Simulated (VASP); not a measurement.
A run of VASP 6.6.1:

The input INCAR:

```
PREC = Accurate
ENCUT = 600
EDIFF = 1E-6
ISMEAR = 0
SIGMA = 0.01
LREAL = False
LASPH = True
NELM = 120
ALGO = Normal
ISIF = 2
LWAVE = False
LCHARG = True
GGA = PS
LELF = True
LVHAR = True
NBANDS = 46
GGA_COMPAT = False
```

File KPOINTS:

```
Automatic mesh
0
Gamma
  5 5 5
```

The input POSCAR:

```
GaCuSe2
1.0
   -2.8095500000      2.8095500000      5.5130000000
    2.8095500000     -2.8095500000      5.5130000000
    2.8095500000      2.8095500000     -5.5130000000
Ga Cu Se
2 2 4
Direct
    0.5000000000      0.5000000000      0.0000000000
    0.2500000000      0.7500000000      0.5000000000
    0.0000000000      0.0000000000      0.0000000000
    0.7500000000      0.2500000000      0.5000000000
    0.3750000000      0.3756200000      0.5006200000
    0.6243800000      0.1250000000      0.9993800000
    0.8750000000      0.8743800000      0.4993800000
    0.1256200000      0.6250000000      0.0006200000
```

Potentials or basis: VASP PAW PBE potentials, release 64 (Ga_d, Cu, Se).

Command:

```bash
$ cat potpaw_PBE.64/Ga_d/POTCAR potpaw_PBE.64/Cu/POTCAR potpaw_PBE.64/Se/POTCAR > POTCAR
$ mpirun -np 1 vasp_std > vasp.out
```

Hardware: 1 thread of Intel Xeon 8481C (shared host).

How long does it take, and how much memory?

Wall time 7.2 min on 1 thread of Intel Xeon 8481C (shared host), peak memory 0.5 GiB. Counts: scf iterations 15, k points 18.
